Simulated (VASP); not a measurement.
Wanted: the native input for a VASP 6.6.1 run.

```yaml
Task: single point
Functional: PBEsol
Potentials_or_basis: VASP PAW PBE potentials, release 64 (Al, Ga_d, N)
Cutoff: 600 eV
k_mesh: 4 × 6 × 4
Occupations: gaussian, width 0.1 eV
Spin: no spin polarisation
Dipole_correction: no
Further_INCAR_settings: ALGO = Normal; EDIFF = 1e-06; NBANDS = 31
```

The structure of Al3GaN4 lies in POSCAR:

```
Al3GaN4
1.0
    5.0376935905      0.0000000000      0.0000000000
    0.0000000000      3.1254377800      0.0000000000
   -0.0033559659      0.0000000000      5.4111720837
Al Ga N
3 1 4
Direct
    0.5000987300      0.5000000000      0.1672803900
    0.0007635700      0.5000000000      0.8349643100
    0.0008865500      0.0000000000      0.3315828000
    0.4997148900      0.0000000000      0.6661637400
    0.1101354300      0.0000000000      0.6662955400
    0.1225865200      0.5000000000      0.1671738600
    0.6259035500      0.5000000000      0.8412775200
    0.6235097600      0.0000000000      0.3252628400
```

The input as run:

INCAR

```
SYSTEM = Al3GaN4
PREC     = Accurate       ! precision mode
ENCUT    = 600            ! plane-wave cutoff, eV
EDIFF    = 1E-6           ! SCF threshold, eV
ISMEAR   = 0              ! smearing method
SIGMA    = 0.1            ! smearing width, eV
LREAL    = .False.        ! projectors in reciprocal space
LASPH    = .True.         ! aspherical terms in the spheres
NELM     = 120            ! most SCF steps
ALGO     = Normal         ! electronic algorithm
ISIF     = 2              ! what is computed and relaxed
LWAVE    = .False.        ! write WAVECAR
LCHARG   = .True.         ! write CHGCAR
GGA      = PS             ! functional
LELF     = .True.         ! ELF
LVHAR    = .True.       
NBANDS   = 31             ! bands
GGA_COMPAT= .False.
```

KPOINTS

```
regular mesh
0
Gamma
  4 6 4
  0 0 0
```

Potentials or basis: VASP PAW PBE potentials, release 64 (Al, Ga_d, N).

The run is started by

```sh
$ cat potpaw_PBE.64/Al/POTCAR potpaw_PBE.64/Ga_d/POTCAR potpaw_PBE.64/N/POTCAR > POTCAR
$ mpirun -np 1 vasp_std > vasp.out
```

Results of the run:

| Item | Value |
| --- | --- |
| Pressure | 0.6 GPa |
| Largest force | 0.184 eV/Å |
| Band gap on the k mesh | 3.52 eV |

Caveat: the PAW data sets were made with another functional, which shifts forces and pressure a little.

Wall time 2.6 min on 1 thread of Intel Xeon 8481C, with other jobs on the host, peak memory 0.3 GiB.
